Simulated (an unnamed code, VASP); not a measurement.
**SnO2: VASP beside the unnamed code**

```xyz
6
Lattice="4.7213 0.0590 0.0000 0.0591 4.7242 0.0000 0.0000 0.0000 3.1900" Properties=species:S:1:pos:R:3 pbc="T T T"
Sn    2.3902    2.3916    1.5950
Sn    0.0000    0.0000    0.0000
O     1.4608    1.4664    0.0000
O     3.8147    0.9613    1.5950
O     0.9656    3.8219    1.5950
O     3.3196    3.3169    0.0000
```

Change from the starting cell: strain +0.0250 x Voigt [0, 0, 0, 0, 0, 1], atoms carried along.

Alike in both runs: task single point; functional LDA; k mesh 6 × 6 × 8; occupations gaussian, width 0.05 eV; no spin polarisation.

```csv
,VASP,unnamed code
version,VASP 6.6.1,unnamed code
potentials or method,"VASP PAW LDA potentials, release 64 (Sn_d, O)","scalar-relativistic, plane waves, PAW"
plane-wave cutoff (eV),520,420
valence electrons in the cell,52,52
```

```csv
,VASP,unnamed code,unnamed code less VASP
gap on the k mesh at the Fermi level (eV),1.20,1.16,-0.035
least direct gap on the mesh (eV),1.20,1.16,-0.035
pressure (GPa),1.2,0.2,-1.08
"traceless stress, the component that is largest in VASP (GPa)",-5.24,-5.19,+0.048
rms of the force components (eV/Å),0.042,0.041,-0.0011
```

LDA's correlation is that of Perdew and Zunger in VASP and of Perdew and Wang (1992) in the unnamed code. Atom by atom the forces differ by 0.010 eV/Å (rms over components).

Time and hardware:

|  | VASP | unnamed code |
| --- | --- | --- |
| wall time | not given | 22 s |
| run on | 1 core | 1 thread |
| processor | Intel Xeon Platinum 8488C (Sapphire Rapids) | Intel Xeon at 2.5 GHz (Skylake/Cascade Lake) |
| launch command | `mpirun -np 1 vasp_std > vasp.out` | `dft run input.yaml --threads 1 --pin off --max-ram 2560MiB --backend cpu --events-out ev --progress --plain --runs-dir out` |

Each run was timed once on a shared host, so it is rough. A time includes anything else that the run computed. The unnamed code was a development build.
